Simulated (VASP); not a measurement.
# Lu (Pm-3n) in VASP: single point with LDA

Aim: the single point of Lu with LDA.

Everything below comes from runs of VASP 6.6.1. Logs are shortened: lines on timing, memory, paths and dates and some standing lists are left out, and cuts for length are marked.

**1. The cell of the first run**

The structure is cubic, space group Pm-3n (No. 223). Conventional cell: a = 5.997 Å, b = 5.997 Å, c = 5.997 Å, α = 90.00°, β = 90.00°, γ = 90.00°. Lu (site symmetry m-3) has 12 Lu at 3.35 Å within 4.4 Å. Lu (site symmetry -4m2) has 14 Lu at 3.00 to 3.67 Å within 3.9 Å.

**2. Single point, LDA**

The input, INCAR:

```
ALGO = Normal ; EDIFF = 1E-7
ENCUT = 520 ; GGA = CA
ISIF = 2 ; ISMEAR = -1
LASPH = True ; LCHARG = True
LELF = True ; LREAL = False
LVHAR = True ; LWAVE = False
NBANDS = 110 ; NELM = 60
PREC = Accurate ; SIGMA = 0.1
```

The input, KPOINTS:

```
k-points
0
Gamma
  4 4 4
```

The input, POSCAR:

```
Lu
1.0
    5.9966414642      0.0000000000      0.0000000000
    0.0000000000      5.9966414642      0.0000000000
    0.0000000000      0.0000000000      5.9966414642
Lu
8
Direct
    0.0000000000      1.0000000000      1.0000000000
    0.5000000000      0.5000000000      0.5000000000
    0.2500000000      0.0000000000      0.5000000000
    0.7500000000      0.0000000000      0.5000000000
    0.5000000000      0.2500000000      0.0000000000
    0.5000000000      0.7500000000      0.0000000000
    1.0000000000      0.5000000000      0.2500000000
    1.0000000000      0.5000000000      0.7500000000
```

Potentials or basis: VASP PAW PBE potentials, release 64 (Lu).

On the command line:

```bash
cat potpaw_PBE.64/Lu/POTCAR > POTCAR
mpirun -np 1 vasp_std > vasp.out
```

OUTCAR:

```text
EDIFF = 1E-7
   ENCUT = 520
   GGA = CA
   ISIF = 2
   ISMEAR = -1
   LASPH = True
   LREAL = False
   NELM = 60
   PREC = Accurate

 ion  position               nearest neighbor table
   1  0.000  0.000  0.000-   3 3.35   4 3.35   5 3.35   6 3.35   7 3.35   8 3.35   3 3.35   4 3.35
                             7 3.35   8 3.35   5 3.35   6 3.35
   2  0.500  0.500  0.500-   3 3.35   4 3.35   5 3.35   6 3.35   7 3.35   8 3.35   5 3.35   6 3.35
                             3 3.35   4 3.35   7 3.35   8 3.35
   3  0.250  0.000  0.500-   4 3.00   4 3.00   1 3.35   1 3.35   2 3.35   2 3.35   8 3.67   5 3.67
                             5 3.67   6 3.67   6 3.67   7 3.67   8 3.67   7 3.67
   4  0.750  0.000  0.500-   3 3.00   3 3.00   1 3.35   1 3.35   2 3.35   2 3.35   8 3.67   5 3.67
                             5 3.67   6 3.67   6 3.67   7 3.67   8 3.67   7 3.67
   5  0.500  0.250  0.000-   6 3.00   6 3.00   1 3.35   2 3.35   2 3.35   1 3.35   8 3.67   4 3.67
                             3 3.67   4 3.67   3 3.67   7 3.67   7 3.67   8 3.67
   6  0.500  0.750  0.000-   5 3.00   5 3.00   1 3.35   2 3.35   2 3.35   1 3.35   8 3.67   4 3.67
                             3 3.67   4 3.67   3 3.67   7 3.67   7 3.67   8 3.67
   7  0.000  0.500  0.250-   8 3.00   8 3.00   1 3.35   2 3.35   1 3.35   2 3.35   3 3.67   4 3.67
                             5 3.67   3 3.67   4 3.67   6 3.67   5 3.67   6 3.67
   8  0.000  0.500  0.750-   7 3.00   7 3.00   1 3.35   2 3.35   1 3.35   2 3.35   3 3.67   4 3.67
                             5 3.67   3 3.67   4 3.67   6 3.67   5 3.67   6 3.67

  LATTYP: Found a simple cubic cell.
 ALAT       =     5.9966414642

  Lattice vectors:

 A1 = (   5.9966414642,   0.0000000000,   0.0000000000)
 A2 = (   0.0000000000,   5.9966414642,   0.0000000000)
 A3 = (   0.0000000000,   0.0000000000,   5.9966414642)

Analysis of symmetry for initial positions (statically):
=====================================================================
 Subroutine PRICEL returns:
 Original cell was already a primitive cell.

 Routine SETGRP: Setting up the symmetry group for a
 simple cubic supercell.

 Subroutine GETGRP returns: Found 48 space group operations
 (whereof 24 operations were pure point group operations)
 out of a pool of 48 trial point group operations.

The static configuration has the point symmetry T_h .
 The point group associated with its full space group is O_h .

Analysis of symmetry for dynamics (positions and initial velocities):
=====================================================================
 Subroutine PRICEL returns:
 Original cell was already a primitive cell.

 Routine SETGRP: Setting up the symmetry group for a
 simple cubic supercell.

 Subroutine GETGRP returns: Found 48 space group operations
 (whereof 24 operations were pure point group operations)
 out of a pool of 48 trial point group operations.

The dynamic configuration has the point symmetry T_h .
 The point group associated with its full space group is O_h .

 Subroutine INISYM returns: Found 48 space group operations
 (whereof 24 operations are pure point group operations),
 and found     1 'primitive' translations

----------------------------------------------------------------------------------------

                                     Primitive cell

  volume of cell :     215.6375

  direct lattice vectors                    reciprocal lattice vectors
     5.996641464  0.000000000  0.000000000     0.166760012  0.000000000  0.000000000
     0.000000000  5.996641464  0.000000000     0.000000000  0.166760012  0.000000000
     0.000000000  0.000000000  5.996641464     0.000000000  0.000000000  0.166760012

  length of vectors
     5.996641464  5.996641464  5.996641464     0.166760012  0.166760012  0.166760012

  position of ions in fractional coordinates (direct lattice)
     0.000000000  0.000000000  0.000000000
     0.500000000  0.500000000  0.500000000
     0.250000000  0.000000000  0.500000000
     0.750000000  0.000000000  0.500000000
     0.500000000  0.250000000  0.000000000
     0.500000000  0.750000000  0.000000000
     0.000000000  0.500000000  0.250000000
     0.000000000  0.500000000  0.750000000

  ion indices of the primitive-cell ions
   primitive index   ion index
                 1           1
                 2           2
                 3           3
                 4           4
                 5           5
                 6           6
                 7           7
                 8           8

----------------------------------------------------------------------------------------

 KPOINTS: k-points

Automatic generation of k-mesh.
 Grid dimensions read from file:
 generate k-points for:    4    4    4

 Generating k-lattice:

  Cartesian coordinates                     Fractional coordinates (reciprocal lattice)
     0.041690003  0.000000000  0.000000000     0.250000000  0.000000000  0.000000000
     0.000000000  0.041690003  0.000000000     0.000000000  0.250000000  0.000000000
     0.000000000  0.000000000  0.041690003     0.000000000  0.000000000  0.250000000

  Length of vectors
     0.041690003  0.041690003  0.041690003

  Shift w.r.t. Gamma in fractional coordinates (k-lattice)
     0.000000000  0.000000000  0.000000000

 Subroutine IBZKPT returns following result:
 ===========================================

 Found     10 irreducible k-points:

 Following reciprocal coordinates:
            Coordinates               Weight
  0.000000  0.000000  0.000000      1.000000
  0.250000  0.000000  0.000000      6.000000
  0.500000  0.000000  0.000000      3.000000
  0.250000  0.250000  0.000000     12.000000
  0.500000  0.250000  0.000000     12.000000
  0.500000  0.500000  0.000000      3.000000
  0.250000  0.250000  0.250000      8.000000
  0.500000  0.250000  0.250000     12.000000
  0.500000  0.500000  0.250000      6.000000
  0.500000  0.500000  0.500000      1.000000
   k-points           NKPTS =     10   k-points in BZ     NKDIM =     10   number of bands    NBANDS=    110
   number of dos      NEDOS =    301   number of ions     NIONS =      8
   total plane-waves  NPLWV = 110592
   dimension x,y,z NGX =    48 NGY =   48 NGZ =   48
   dimension x,y,z NGXF=    96 NGYF=   96 NGZF=   96
   ions per type =               8
   NGX,Y,Z   is equivalent  to a cutoff of  13.31, 13.31, 13.31 a.u.
   NGXF,Y,Z  is equivalent  to a cutoff of  26.61, 26.61, 26.61 a.u.
 SYSTEM =  unknown system
   PREC   = accura    normal or accurate (medium, high low for compatibility)
   ISTART =      0    job   : 0-new  1-cont  2-samecut
   ICHARG =      2    charge: 1-file 2-atom 10-const
   ISPIN  =      1    spin polarized calculation?
   LNONCOLLINEAR =      F non collinear calculations
   LSORBIT =      F    spin-orbit coupling
   LASPH  =      T    aspherical Exc in radial PAW
   ENCUT  =  520.0 eV  38.22 Ry    6.18 a.u.  11.15 11.15 11.15*2*pi/ulx,y,z
   NELM   =     60;   NELMIN=  2; NELMDL= -5     # of ELM steps
   EDIFF  = 0.1E-06   stopping-criterion for ELM
   LREAL  =      F    real-space projection
   EDIFFG = 0.1E-05   stopping-criterion for IOM
   NSW    =      0    number of steps for IOM
   IBRION =     -1    ionic relax: 0-MD 1-quasi-New 2-CG
   NFREE  =      0    steps in history (QN), initial steepest desc. (CG)
   ISIF   =      2    stress and relaxation
   ISYM   =      2    0-nonsym 1-usesym 2-fastsym
   POTIM  = 0.5000    time-step for ionic-motion
   TEBEG  =    0.0;   TEEND  =   0.0 temperature during run
   PSTRESS=    0.0 pullay stress
   NELECT =     200.0000    total number of electrons
   NUPDOWN=      -1.0000    fix difference up-down
   EMIN   =  10.00;   EMAX   =-10.00  energy-range for DOS
   EFERMI =   0.00;   METHOD = LEGACY
   ISMEAR =    -1;   SIGMA  =   0.10  broadening in eV -4-tet -1-fermi 0-gaus
   EFERMI_NEDOS =   21; number of points for ismear=-14 and -15
   IALGO  =     38    algorithm
   IMIX   =      4    mixing-type and parameters
     AMIX     =   0.40;   BMIX     =  1.00
     AMIX_MAG =   1.60;   BMIX_MAG =  1.00
  volume/ion in A,a.u.               =      26.95       181.90
  Fermi-wavevector in a.u.,A,eV,Ry     =   1.596529  3.017002 34.679945  2.548904
  Thomas-Fermi vector in A             =   2.694277
   LORBIT       =      0    0 simple, 1 ext, 2 COOP (PROOUT), +10 PAW based schemes
   GGA     = CA    functional components
   LHFCALC =     F    Hartree Fock is set to
   AEXX    =    0.0000 exact exchange contribution
   IVDW    =     0    specifies the selected vdW correction
   LEPSILON=     F    determine dielectric tensor
   LRPA    =     F    only Hartree local field effects (RPA)
 non-spin polarized calculation
  energy-cutoff  :      520.00
  volume of cell :      215.64
 maximum number of plane-waves:      5846
 NGX is ok and might be reduce to    48

 number of electron     199.9999959 magnetization

 Free energy of the ion-electron system (eV)
  ---------------------------------------------------
  ext. energy  EPLUGINS =         0.00000000
  ---------------------------------------------------
  free energy    TOTEN  =       -39.31651940 eV

  energy without entropy =      -38.63250355  energy(sigma->0) =      -38.97451148

 E-fermi :   2.3326     XC(G=0): -11.3541

 val. band max:        2.3031180200   @ k =   0.5000   0.5000   0.5000
 cond. band min:       2.3558617692   @ k =   0.5000   0.2500   0.0000
 fundamental gap:      0.0527437492
 Fermi energy:         2.3326366040

 k-point     1 :       0.0000    0.0000    0.0000
  band No.  band energies     occupation
      1     -53.5387      2.00000
      2     -53.5208      2.00000
      3     -53.5208      2.00000
      4     -53.4620      2.00000
      5     -53.4620      2.00000
      6     -53.4620      2.00000
[... 102 lines left out ...]
    109       4.0388      0.00000
    110       4.0389      0.00000
[... 1015 lines left out ...]
    109       3.2819      0.00015
    110       3.2819      0.00015

------------------------ aborting loop because EDIFF is reached ----------------------------------------

  FORCE on cell =-STRESS in cart. coord.  units (eV):
  Direction    XX          YY          ZZ          XY          YZ          ZX
  --------------------------------------------------------------------------------------
  -------------------------------------------------------------------------------------
  Total        0.2427617      0.2427617      0.2427617     -0.0000000      0.0000000      0.0000000
  in kB        1.8037088      1.8037088      1.8037088     -0.0000000      0.0000000      0.0000000
  external PRESSURE =       1.8037088 kB  Pullay stress =       0.0000000 kB

 VOLUME and BASIS-vectors are now :
 -----------------------------------------------------------------------------
  energy-cutoff  :      520.00
  volume of cell :      215.64
      direct lattice vectors                 reciprocal lattice vectors
     5.996641464  0.000000000  0.000000000     0.166760012  0.000000000  0.000000000
     0.000000000  5.996641464  0.000000000     0.000000000  0.166760012  0.000000000
     0.000000000  0.000000000  5.996641464     0.000000000  0.000000000  0.166760012

 POSITION                                       TOTAL-FORCE (eV/Angst)
 -----------------------------------------------------------------------------------
      0.00000      0.00000      0.00000         0.000000      0.000000      0.000000
      2.99832      2.99832      2.99832         0.000000      0.000000      0.000000
      1.49916      0.00000      2.99832         0.000000     -0.000000      0.000000
      4.49748      0.00000      2.99832        -0.000000      0.000000      0.000000
      2.99832      1.49916      0.00000         0.000000     -0.000000     -0.000000
      2.99832      4.49748      0.00000         0.000000      0.000000     -0.000000
      0.00000      2.99832      1.49916         0.000000      0.000000     -0.000000
      0.00000      2.99832      4.49748        -0.000000     -0.000000      0.000000
 -----------------------------------------------------------------------------------
    total drift:                                0.000000     -0.000000      0.000000

  FREE ENERGIE OF THE ION-ELECTRON SYSTEM (eV)
  ---------------------------------------------------
  free  energy   TOTEN  =       -39.3165194006 eV

  energy  without entropy=      -38.6325035533  energy(sigma->0) =      -38.97451148
```

Wall time 9.1 min (1 thread of Intel Xeon 8481C, shared host); peak memory 0.36 GiB.

What came out:

| Quantity | Value |
| --- | --- |
| Free energy | -39.3165 eV |
| Pressure | 0.2 GPa |
| Band gap on the k mesh | zero (bands 100 and 101 overlap by 0.61 eV) |

Caveat: the PAW data sets were made with another functional, which shifts forces and pressure a little; spin-orbit coupling is left out, which moves the levels of the heavy elements.

The gap in the log of VASP goes by the Fermi energy; the results here count the filled bands.